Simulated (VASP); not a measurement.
SnBi4Te, 12 atoms in the cell. Symmetry: P4/mmm, No. 123, tetragonal system. Conventional cell: a = 4.610 Å, b = 4.610 Å, c = 9.678 Å, α = 90.00°, β = 90.00°, γ = 90.00°. Within 4.2 Å of Sn (site symmetry 4/mmm) lie 2 Bi at 3.16 Å and 4 Te at 3.26 Å. Bi (site symmetry 4mm) has 1 Te at 3.20 Å and 5 Bi at 3.26 to 3.28 Å within 4.2 Å. Within 4.2 Å of Bi (site symmetry 4mm) lie 1 Sn at 3.16 Å and 5 Bi at 3.26 to 3.35 Å. Within 4.2 Å of Te (site symmetry 4/mmm) lie 2 Bi at 3.20 Å and 4 Sn at 3.26 Å. 

```yaml
Program: VASP 6.6.1
Task: single point
Functional: PBE
Potentials_or_basis: VASP PAW PBE potentials, release 64 (Sn_d, Bi_d, Te)
Cutoff: 500 eV
k_mesh: 6 × 6 × 1
Occupations: gaussian, width 0.2 eV
Spin: no spin polarisation
Dipole_correction: no
Further_INCAR_settings: ALGO = Normal; EDIFF = 1e-06; NBANDS = 92
```

Potentials or basis: VASP PAW PBE potentials, release 64 (Sn_d, Bi_d, Te).

Launch:

```sh
$ cat potpaw_PBE.64/Sn_d/POTCAR potpaw_PBE.64/Bi_d/POTCAR potpaw_PBE.64/Te/POTCAR > POTCAR
$ mpirun -np 1 vasp_std > vasp.out
```

Hardware: 1 thread of Oxide Virtual Turin-like Processor (shared host).

Question: How long does it take, and how much memory?

Answer: Wall time 5.9 min on 1 thread of Oxide Virtual Turin-like Processor, with other jobs on the host, peak memory 0.58 GiB. Counts: scf iterations 13, k points 10.
